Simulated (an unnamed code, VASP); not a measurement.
# Cs: VASP beside the unnamed code

Contents of INCAR:

```
ALGO = Normal
EDIFF = 1E-6
ENCUT = 520
GGA = RP
ISIF = 2
ISMEAR = -1
LASPH = T
LCHARG = T
LELF = T
LREAL = F
LVHAR = T
LWAVE = F
NBANDS = 20
NELM = 60
PREC = Accurate
SIGMA = 0.1
```

File KPOINTS:

```
k-points
0
Gamma
  5 5 7
```

POSCAR

```
Cs
1.0
    9.2469120379      0.0000000000      0.0000000000
   -4.6234560190      8.0080607314      0.0000000000
    0.0000000000      0.0000000000      5.5577276651
Cs
3
Direct
    0.0000000000      0.0000000000      0.0000000000
    0.3333333333      0.6666666667      0.5000000000
    0.6666666667      0.3333333333      0.5000000000
```

Input for the unnamed code:

```yaml
crystal:
  lattice:
    - [9.2469120379, 0.0, 0.0]
    - [-4.623456019, 8.0080607314, 0.0]
    - [0.0, 0.0, 5.5577276651]
  atoms:
    - { symbol: Cs, position: [0.0, 0.0, 0.0] }
    - { symbol: Cs, position: [0.3333333333, 0.6666666667, 0.5] }
    - { symbol: Cs, position: [0.6666666667, 0.3333333333, 0.5] }
hamiltonian:
  xc: rpbe
  pseudopotentials:
    kind: paw
    paw:
      Cs: "pseudopotentials/Cs.paw"
basis:
  ecutwfc: 420
  fft_grid_basis: typed
kpoints:
  mp_grid: { grid: [5, 5, 7], shift: [0, 0, 0] }
magnetization:
  spin_polarized: false
scf:
  occupations: { method: fermi_dirac, width: 0.1 }
  lower_state_search: "off"
output:
  stress: true
```

Alike in both runs: task single point; functional RPBE; k mesh 5 × 5 × 7; occupations fermi-dirac, width 0.1 eV; no spin polarisation.

```csv
,VASP,unnamed code
version,VASP 6.6.1,unnamed code
potentials or method,"VASP PAW PBE potentials, release 64 (Cs_sv)","plane waves (420 eV) with PAW, scalar-relativistic"
plane-wave cutoff (eV),520,420
valence electrons in the cell,27,27
```

|  | VASP | unnamed code | unnamed code less VASP |
| --- | --- | --- | --- |
| pressure (GPa) | -0.1 | 0.0 | 0.00 |

VASP's potentials were made for PBE, not for RPBE. The functional is the same, so the differences come from potentials, cutoffs and numerics.

Neither program's run includes spin-orbit coupling.

How long it took:

- unnamed code: 3.1 s of wall time on 2 threads of an Intel Xeon 6975P-C (Granite Rapids).

Each time is that of a single run on a host shared with other jobs, which can slow it. A run may also have computed things that aren't shown. The unnamed code was a development build.
